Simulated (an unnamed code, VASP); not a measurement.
## Two plane-wave programs on Si4Sn

INCAR

```
SYSTEM = Si4Sn
PREC = Accurate
ENCUT = 600
EDIFF = 1E-6
ISMEAR = 0
SIGMA = 0.2
LREAL = .FALSE.
LASPH = .TRUE.
NELM = 100
ALGO = Normal
ISIF = 3
LWAVE = .FALSE.
LCHARG = .FALSE.
GGA = PE
IBRION = 2
NSW = 36
EDIFFG = -0.08
```

KPOINTS

```
Automatic mesh
0
G
  5 5 3
  0 0 0
```

File POSCAR:

```
Si4Sn
1.0
    3.6020837500      0.0000000000      0.0000000000
    0.0000000000      3.6020837500      0.0000000000
    0.0000000000      0.0000000000      6.7627206100
Si Sn
4 1
Direct
    0.0000000000      0.0000000000      0.7180595200
    0.0000000000      0.0000000000      0.2819404800
    0.0000000000      0.5000000000      0.5099988000
    0.5000000000      0.0000000000      0.4900012000
    0.0000000000      0.0000000000      0.0000000000
```

Input for the unnamed code:

```yaml
crystal:
  lattice:
    - [3.60208375, 0.0, 0.0]
    - [0.0, 3.60208375, 0.0]
    - [0.0, 0.0, 6.76272061]
  atoms:
    - { symbol: Si, position: [0.0, 0.0, 0.71805952] }
    - { symbol: Si, position: [0.0, 0.0, 0.28194048] }
    - { symbol: Si, position: [0.0, 0.5, 0.5099988] }
    - { symbol: Si, position: [0.5, 0.0, 0.4900012] }
    - { symbol: Sn, position: [0.0, 0.0, 0.0] }
basis:
  ecutwfc: 420
kpoints:
  mp_grid: { grid: [5, 5, 3] }
hamiltonian:
  xc: pbe
scf:
  occupations: { method: gaussian, width: 0.2 }
  lower_state_search: "off"
output:
  forces: true
  stress: true
  eigenvalues: true
relax:
  adjacent_minimum: "off"
  f_tol: 0.08
  max_steps: 16
  cell: { stress_tol: 0.8 }
```

Alike in both runs: task relaxation of cell and atoms; functional PBE; k mesh 5 × 5 × 3; occupations gaussian, width 0.2 eV; no spin polarisation.

|  | VASP | unnamed code |
| --- | --- | --- |
| version | VASP 6.6.1 | unnamed code |
| potentials or method | VASP PAW PBE potentials, release 64 (Si, Sn_d), cutoff 600 eV | scalar-relativistic, plane waves, PAW |
| valence electrons in the cell | 30 | 30 |

```csv
,VASP,unnamed code,unnamed code less VASP
"gap on the k mesh at the Fermi level, each at its own relaxed structure (eV)",none,none,-
relaxed volume (Å³/atom),22.78,22.93,+0.140
relaxed cell length with the largest relative difference (Å),3.502,3.516,+0.0136
```

A gap of «none» marks a metal or a gap that the smearing closes.

Noted on VASP's run: the volume moved by over 15 %.

How long it took:

- unnamed code: 113 s of wall time on 1 thread of an Intel Xeon at 2.5 GHz (Skylake/Cascade Lake), started by `dft run input.yaml --threads 1 --pin off --max-ram 2560MiB --backend cpu --events-out ev --progress --plain --runs-dir out`.

Each run was timed once on a host shared with other jobs, which can slow it. The unnamed code's time covers its whole relaxation, of 15 steps. The unnamed code was a development build. These times show the scale of the cost.
